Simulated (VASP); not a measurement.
The system is Hf3B.

```
Hf B
1.0
     5.75082    0.00000    0.00000
    -2.87541    4.98036    0.00000
     0.00000    0.00000    4.61592
Hf B
6 2
Direct
  0.83300 0.66600 0.25000
  0.16700 0.83300 0.75000
  0.33400 0.16700 0.25000
  0.16700 0.33400 0.75000
  0.83300 0.16700 0.25000
  0.66600 0.83300 0.75000
  0.33333 0.66667 0.25000
  0.66667 0.33333 0.75000
```

* Program: VASP 6.6.1
* Task: relaxation of cell and atoms
* Functional: PBE
* Potentials or basis: VASP PAW PBE potentials, release 64 (Hf_pv, B)
* Cutoff: 600 eV
* k mesh: 6 × 6 × 4
* Occupations: gaussian, width 0.1 eV
* Spin: no spin polarisation

At the start: pressure 9.9 GPa; volume 16.53 Å³/atom.

Q: Where does the relaxation end?

A: Over 8 steps the energy falls by 78.1 meV/atom and the volume is 17.54 Å³/atom (+6.2 %); space group P6_3/mmc (No. 194, to 0.1 Å) before and after.

The path:
| step | energy change (eV) | largest force (eV/Å) | pressure (GPa) | volume (Å³) |
| --- | --- | --- | --- | --- |
| 1 | 0.0000 | 2.0315 | 9.95 | 132.21 |
| 2 | -0.1099 | 1.0090 | -8.72 | 152.78 |
| 3 | -0.6063 | 0.2447 | -1.46 | 142.33 |
| 4 | -0.6065 | 0.2742 | -1.28 | 142.13 |
| 5 | -0.6220 | 0.0477 | 0.49 | 139.91 |
| 6 | -0.6230 | 0.0198 | 0.06 | 140.36 |
| 7 | -0.6230 | 0.0137 | 0.10 | 140.32 |
| 8 | -0.6251 | 0.0064 | 0.08 | 140.34 |

Final structure:
```cif
data_structure
_symmetry_space_group_name_H-M 'P 1'
_symmetry_Int_Tables_number 1
_cell_length_a 5.8450
_cell_length_b 5.8450
_cell_length_c 4.7433
_cell_angle_alpha 90.000
_cell_angle_beta 90.000
_cell_angle_gamma 120.000
_cell_volume 140.34
loop_
_atom_site_label
_atom_site_type_symbol
_atom_site_fract_x
_atom_site_fract_y
_atom_site_fract_z
_atom_site_occupancy
Hf1 Hf 0.82668 0.65337 0.25000 1
Hf2 Hf 0.17332 0.82668 0.75000 1
Hf3 Hf 0.34663 0.17332 0.25000 1
Hf4 Hf 0.17332 0.34663 0.75000 1
Hf5 Hf 0.82668 0.17332 0.25000 1
Hf6 Hf 0.65337 0.82668 0.75000 1
B1 B 0.33333 0.66667 0.25000 1
B2 B 0.66667 0.33333 0.75000 1
```

The PBE cell relaxation behind this (8 atoms in its input) needed 12 min (wall time) on one MPI rank of Intel Xeon Platinum 8488C (Sapphire Rapids). Launch command: `mpirun -np 1 vasp_std > vasp.out`. The host was shared, so the time is rough.
